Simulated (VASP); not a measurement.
Here is a VASP 6.6.1 calculation.

Contents of INCAR:

```
SYSTEM = SiS5
  PREC = Accurate
  ENCUT = 600
  EDIFF = 1E-6
  ISMEAR = 0
  SIGMA = 0.1
  LREAL = .False.
  LASPH = .True.
  NELM = 60
  ALGO = Normal
  ISIF = 3
  LWAVE = .False.
  LCHARG = .False.
  GGA = PE
  IBRION = 2
  NSW = 90
  EDIFFG = -0.04
```

File KPOINTS:

```
Automatic mesh
0
Gamma
  4 4 4
  0 0 0
```

POSCAR

```
SiS5
1.0
    0.0000000000      4.2422607300      4.2422607300
    4.2422607300      0.0000000000      4.2422607300
    4.2422607300      4.2422607300      0.0000000000
Si S
1 5
Direct
    0.2500000000      0.2500000000      0.2500000000
    0.3649620000      0.3649620000      0.3649620000
    0.3649620000      0.3649620000      0.9051139900
    0.3649620000      0.9051139900      0.3649620000
    0.9051139900      0.3649620000      0.3649620000
    0.7500000000      0.7500000000      0.7500000000
```

Potentials or basis: VASP PAW PBE potentials, release 64 (Si, S).

Run with:

```bash
$ cat potpaw_PBE.64/Si/POTCAR potpaw_PBE.64/S/POTCAR > POTCAR
$ mpirun -np 1 vasp_std > vasp.out
```

Task: What does it give for the relaxed cell?

Result: a = 6.185 Å, b = 6.185 Å, c = 6.185 Å, α = 60.00°, β = 60.00°, γ = 60.00°.

Task: Estimate the space group after relaxing (to 0.1 Å).

Result: F-43m (No. 216).

Task: What does it give for the band gap on the k mesh?

Result: Zero (bands 17 and 18 overlap by 0.56 eV).

Step by step:
```tsv
step	energy change (eV)	largest force (eV/Å)	pressure (GPa)	volume (Å³)
1	0.0000	18.0888	41.68	152.69
2	-4.2243	0.7652	-2.37	350.72
3	-4.6652	0.4141	-3.10	333.15
4	-5.0700	0.1990	-3.75	317.38
5	-8.7387	1.1313	-6.40	225.09
6	-10.7874	0.2071	-2.59	186.56
7	-10.6579	1.5727	2.35	173.76
8	-10.8383	0.2218	-1.37	182.49
9	-10.8399	0.3373	-1.05	181.56
10	-10.8814	0.3440	-0.63	177.25
11	-10.9254	0.2910	0.70	167.08
12	-10.9300	0.2103	-0.16	167.45
13	-10.9353	0.0025	0.18	167.29
```

The PBE cell relaxation behind this (6 atoms in its input) took 7 min of wall time on one MPI rank of Intel Xeon 8481C. The host was shared with other jobs.
